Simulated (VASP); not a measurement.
Here is a VASP 6.6.1 calculation.

File INCAR:

```
ALGO     = Normal         # electronic algorithm
EDIFF    = 1E-6           # SCF threshold, eV
ENCUT    = 600            # plane-wave cutoff, eV
GGA      = PE             # functional
GGA_COMPAT= False        
ISIF     = 2              # what is computed and relaxed
ISMEAR   = 0              # smearing method
LASPH    = True           # aspherical terms in the spheres
LCHARG   = False          # write CHGCAR
LMAXMIX  = 6              # l up to which the mixer works
LREAL    = False          # projectors in reciprocal space
LWAVE    = False          # write WAVECAR
NBANDS   = 21             # bands
NELM     = 200            # most SCF steps
PREC     = Accurate       # precision mode
SIGMA    = 0.1            # smearing width, eV
```

File KPOINTS:

```
k-points
0
Gamma
  4 6 6
```

Contents of POSCAR:

```
PrScO
1.0
    5.6846462153      0.0000000000      0.0000000000
    0.0000000000      1.7650257120      3.1398974462
    0.0000000000     -1.7650257120      3.1398974462
Pr Sc O
1 1 1
Direct
    0.0000000000      0.0387917818      0.0387917818
    0.5000000000      0.7115819002      0.7115819002
    0.5000000000      0.0413315429      0.0413315429
```

Potentials or basis: VASP PAW PBE potentials, release 64 (Pr_3, Sc_sv, O), 4f in core.

The run is started by

```bash
$ cat potpaw_PBE.64/Pr_3/POTCAR potpaw_PBE.64/Sc_sv/POTCAR potpaw_PBE.64/O/POTCAR > POTCAR
$ mpirun -np 1 vasp_std > vasp.out
```

What does it give for the band gap on the k mesh?

Zero (bands 14 and 15 overlap by 0.85 eV).

What does it give for the pressure?

0.7 GPa.

Estimate the largest force.

0.018 eV/Å.

Stress tensor (GPa, compression positive):
```
0.69 0.00 0.00
0.00 1.32 0.00
0.00 0.00 0.08
```

Caveat: spin-orbit coupling is left out, which moves the levels of the heavy elements; the 4f electrons are frozen in the core, so they carry no moment and show no levels; the run has no spin polarisation. With open d or f shells a metallic result of PBE can be an artefact of self-interaction; +U or a hybrid may open a gap.

The PBE single point behind this (3 atoms in its input) took 63 s of wall time on one MPI rank of Intel Xeon Platinum 8488C (Sapphire Rapids). The host was shared with other jobs, which can slow a run.
